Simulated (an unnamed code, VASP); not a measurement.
## Ga3O4: VASP beside the unnamed code

```
Ga O
1.0
     5.80850   -1.52324    0.08642
     5.80850    1.52324    0.08642
    -2.36054    0.00000    4.54195
Ga O
3 4
Direct
  0.71961 0.71961 0.71364
  0.28039 0.28039 0.28636
  0.00000 0.00000 0.00000
  0.14354 0.14354 0.44977
  0.64936 0.64936 0.99237
  0.85646 0.85646 0.55023
  0.35064 0.35064 0.00763
```

Alike in both runs: functional PBE; k mesh 5 × 5 × 4; occupations gaussian, width 0.2 eV; no spin polarisation.

The unnamed code relaxed the structure, and its values are those at the end. VASP's run is a single point on that final structure, the one shown.

```csv
,VASP,unnamed code
version,VASP 6.6.1,unnamed code
potentials or method,"VASP PAW PBE potentials, release 64 (Ga_d, O), cutoff 520 eV","scalar-relativistic, plane waves, PAW"
valence electrons in the cell,63,63
```

The unnamed code gave:

```
gap on the k mesh at the Fermi level (eV) : none
pressure (GPa)                            : -0.2
rms of the force components (eV/Å)        : 0.021
```

Estimate VASP's values.

gap on the k mesh at the Fermi level (eV): none; pressure (GPa): 0.5; rms of the force components (eV/Å): 0.029.

A gap of «none» marks a metal or a gap that the smearing closes.

The k mesh is coarse, so the values compare programs but aren't converged.

Time and hardware:

- unnamed code: 20 s of wall time on 1 thread of an Intel Xeon 6975P-C (Granite Rapids), started by `dft run input.yaml --threads 1 --pin off --max-ram 2560MiB --backend cpu --events-out ev --progress --plain --runs-dir out`.

Each time is that of a single run on a shared host, so it is rough. The unnamed code's time covers its whole relaxation, of 6 steps. The unnamed code was a development build.
